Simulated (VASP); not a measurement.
A run of VASP 6.6.1:

The input INCAR:

```
SYSTEM = GaAs
PREC     = Accurate       ! precision mode
ENCUT    = 520            ! plane-wave cutoff, eV
EDIFF    = 1E-7           ! SCF threshold, eV
ISMEAR   = -1             ! smearing method
SIGMA    = 0.02           ! smearing width, eV
LREAL    = .False.        ! projectors in reciprocal space
LASPH    = .True.         ! aspherical terms in the spheres
NELM     = 60             ! most SCF steps
ALGO     = Normal         ! electronic algorithm
ISIF     = 2              ! what is computed and relaxed
LWAVE    = .False.        ! write WAVECAR
LCHARG   = .False.        ! write CHGCAR
LDIPOL   = .True.       
IDIPOL   = 3            
DIPOL    = 0.5 0.5 0.500
GGA      = PE             ! functional
NBANDS   = 46             ! bands
```

The input KPOINTS:

```
Automatic mesh
0
Gamma
  8 5 1
  0 0 0
```

The input POSCAR:

```
GaAs
1.0
    4.0620561041      0.0000000000      0.0000000000
    0.0000000000      5.7446148336      0.0000000000
    0.0000000000      0.0000000000     22.0931000000
Ga As
4 4
Direct
    0.0000000000      0.8276019778      0.3835705845
    0.5000000000      0.4020461567      0.4483085175
    0.0000000000      0.9020468742      0.5516895180
    0.5000000000      0.3275940767      0.6164308728
    0.5000000000      0.6207143219      0.3504683306
    0.0000000000      0.1496489642      0.4565656050
    0.5000000000      0.6496439547      0.5434344588
    0.0000000000      0.1207036736      0.6495321118
```

Potentials or basis: VASP PAW PBE potentials, release 64 (Ga_d, As).

The run is started by

```console
$ cat potpaw_PBE.64/Ga_d/POTCAR potpaw_PBE.64/As/POTCAR > POTCAR
$ mpirun -np 1 vasp_std > vasp.out
```

Hardware: 1 thread of AMD EPYC 9R45 96-Core Processor (Zen 5), on a shared host.

Q: Estimate the wall time of this run.

A: Run time: 6.3 min on 1 thread of AMD EPYC 9R45 96-Core Processor (Zen 5) (shared host), peak memory 0.63 GiB. Counts: scf iterations 25, k points 15.
